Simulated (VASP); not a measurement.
Input of a VASP 6.6.1 run:

INCAR

```
PREC     = Accurate       # precision mode
ENCUT    = 520            # plane-wave cutoff, eV
EDIFF    = 1E-6           # SCF threshold, eV
ISMEAR   = -1             # smearing method
SIGMA    = 0.1            # smearing width, eV
LREAL    = F              # projectors in reciprocal space
LASPH    = T              # aspherical terms in the spheres
NELM     = 80             # most SCF steps
ALGO     = Normal         # electronic algorithm
ISIF     = 2              # what is computed and relaxed
LWAVE    = F              # write WAVECAR
LCHARG   = T              # write CHGCAR
GGA      = PE             # functional
LELF     = T              # ELF
LVHAR    = T            
NBANDS   = 16             # bands
```

The input KPOINTS:

```
Automatic mesh
0
Gamma
  12 12 7
```

POSCAR

```
Co
1.0
    2.5074000000      0.0000000000      0.0000000000
   -1.2537000000      2.1714720000      0.0000000000
    0.0000000000      0.0000000000      4.0699000000
Co
2
Direct
    0.3333333333      0.6666666667      0.2500000000
    0.6666666667      0.3333333333      0.7500000000
```

Potentials or basis: VASP PAW PBE potentials, release 64 (Co).

The run is started by

```console
$ cat potpaw_PBE.64/Co/POTCAR > POTCAR
$ mpirun -np 1 vasp_std > vasp.out
```

What does it give for the band gap on the k mesh?

Zero (band 9 reaches 10.17 eV, above the bottom of band 10 at 8.84 eV).

Estimate the pressure.

-14.6 GPa.

Stress tensor (GPa, compression positive):
```
-13.85   0.00   0.00
  0.00 -13.85   0.00
  0.00   0.00 -15.98
```

Caveat: the run has no spin polarisation. Spin polarisation is off, so any magnetic state and its effect on volume and gap are missing.

Cost: the PBE single point behind this (2 atoms in its input) needed 2.9 min of wall time on one MPI rank of AMD EPYC 7R13 (Zen 3). The host was shared with other jobs.
